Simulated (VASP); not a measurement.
Here is a VASP 6.6.1 calculation.

File INCAR:

```
PREC     = Accurate       # precision mode
ENCUT    = 600            # plane-wave cutoff, eV
EDIFF    = 1E-7           # SCF threshold, eV
ISMEAR   = 0              # smearing method
SIGMA    = 0.2            # smearing width, eV
LREAL    = False          # projectors in reciprocal space
LASPH    = True           # aspherical terms in the spheres
NELM     = 120            # most SCF steps
ALGO     = Normal         # electronic algorithm
ISIF     = 3              # what is computed and relaxed
LWAVE    = False          # write WAVECAR
LCHARG   = False          # write CHGCAR
GGA      = PE             # functional
IBRION   = 2              # ionic algorithm
NSW      = 36             # ionic steps
EDIFFG   = -0.08          # ionic threshold
GGA_COMPAT= False        
NELMIN   = 4
```

File KPOINTS:

```
regular mesh
0
Gamma
  4 4 4
```

File POSCAR:

```
Be3ZnSe
1.0
    3.8162693900      0.0000000000      0.0000000000
    0.0000000000      3.8162693900      0.0000000000
    0.0000000000      0.0000000000      3.8162693900
Be Zn Se
3 1 1
Direct
    0.0000000000      0.5000000000      0.5000000000
    0.5000000000      0.0000000000      0.5000000000
    0.5000000000      0.5000000000      0.0000000000
    0.5000000000      0.5000000000      0.5000000000
    0.0000000000      0.0000000000      0.0000000000
```

Potentials or basis: VASP PAW PBE potentials, release 64 (Be, Zn, Se).

The run is started by

```console
$ cat potpaw_PBE.64/Be/POTCAR potpaw_PBE.64/Zn/POTCAR potpaw_PBE.64/Se/POTCAR > POTCAR
$ mpirun -np 1 vasp_std > vasp.out
```

What does it give for the band gap on the k mesh?

Zero (bands 12 and 13 overlap by 3.62 eV).

Estimate the relaxed volume.

15.15 Å³/atom.

What does it give for the space group after relaxing (to 0.1 Å)?

Pm-3m (No. 221).

What does it give for the relaxed cell?

a = 4.231 Å, b = 4.231 Å, c = 4.231 Å, α = 90.00°, β = 90.00°, γ = 90.00°.

The path:
```tsv
step	energy change (eV)	largest force (eV/Å)	pressure (GPa)	volume (Å³)
1	0.0000	0.0000	37.07	55.58
2	-1.8200	0.0000	-2.20	78.94
3	-1.8397	0.0000	0.32	75.73
```

Caveat: the k points lie up to 0.37 Å⁻¹ apart in the final cell, too coarse for converged energies and pressures of a metal; the volume moved by over 15 % at a fixed basis, so the end points are rough.

The PBE cell relaxation behind this (5 atoms in its input) took 34 s of wall time on one MPI rank of Intel Xeon 8481C. The host was shared with other jobs, which can slow a run.
